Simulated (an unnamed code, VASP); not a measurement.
## One calculation of ScInTeSe, two programs

The input INCAR:

```
SYSTEM = ScInTeSe
  PREC = Accurate
  ENCUT = 600
  EDIFF = 1E-6
  ISMEAR = 0
  SIGMA = 0.02
  LREAL = .False.
  LASPH = .True.
  NELM = 80
  ALGO = Normal
  ISIF = 3
  LWAVE = .False.
  LCHARG = .False.
  GGA = PE
  IBRION = 2
  NSW = 100
  EDIFFG = -0.01
```

KPOINTS

```
Automatic mesh
0
Gamma
  12 12 4
  0 0 0
```

The input POSCAR:

```
ScInTeSe
1.0
    4.0792046578      0.0000000000      0.0000000000
   -2.0396023289      3.5326948609      0.0000000000
    0.0000000000      0.0000000000      8.7713728171
Sc In Te Se
1 1 1 1
Direct
    0.0000000000      0.0000000000      0.0827427771
    0.6666666667      0.3333333333      0.5428135574
    0.3333333333      0.6666666667      0.2975845127
    0.6666666667      0.3333333333      0.9367591927
```

Input for the unnamed code:

```yaml
crystal:
  lattice:
    - [4.0792046578, 0.0, 0.0]
    - [-2.0396023289, 3.5326948609, 0.0]
    - [0.0, 0.0, 8.7713728171]
  atoms:
    - { symbol: Sc, position: [0.0, 0.0, 0.0827427771] }
    - { symbol: In, position: [0.6666666667, 0.3333333333, 0.5428135574] }
    - { symbol: Te, position: [0.3333333333, 0.6666666667, 0.2975845127] }
    - { symbol: Se, position: [0.6666666667, 0.3333333333, 0.9367591927] }
basis:
  ecutwfc: 420
kpoints:
  mp_grid: { grid: [12, 12, 4] }
hamiltonian:
  xc: pbe
scf:
  occupations: { method: gaussian, width: 0.02 }
output:
  forces: true
  stress: true
  eigenvalues: true
relax:
  adjacent_minimum: "off"
  f_tol: 0.01
  max_steps: 80
  cell: { stress_tol: 0.05 }
```

Change from the starting cell: species swapped into the BaGaGeH type (P3m1, No. 156).

Alike in both runs: task relaxation of cell and atoms; functional PBE; k mesh 12 × 12 × 4; occupations gaussian, width 0.02 eV; no spin polarisation.

```csv
,VASP,unnamed code
version,VASP 6.6.1,unnamed code
potentials or method,"VASP PAW PBE potentials, release 64 (Sc_sv, In_d, Te, Se), cutoff 600 eV","scalar-relativistic, plane waves, PAW"
valence electrons in the cell,36,56
```

|  | VASP | unnamed code | unnamed code less VASP |
| --- | --- | --- | --- |
| gap on the k mesh at the Fermi level, each at its own relaxed structure (eV) | 0.51 | 0.52 | +0.003 |
| relaxed volume (Å³/atom) | 31.69 | 31.60 | -0.090 |
| relaxed length of the cell vector where the two differ most in proportion (Å) | 4.083 | 4.079 | -0.0043 |

VASP's potentials hold 36 valence electrons a cell and the unnamed code's 56, so a difference there can come from the potentials and not from the codes.

Spin-orbit coupling is off throughout.

How long it took:

- unnamed code: 60 s of wall time on 1 thread of an Intel Xeon at 2.7 GHz, started by `dft run input.yaml --threads 1 --pin off --max-ram 2560MiB --backend cpu --events-out ev --progress --plain --runs-dir out`.

Each time is that of a single run on a host shared with other jobs, which can slow it. The unnamed code's time covers its whole relaxation, of 2 steps. The unnamed code was a development build. These times show the scale of the cost.
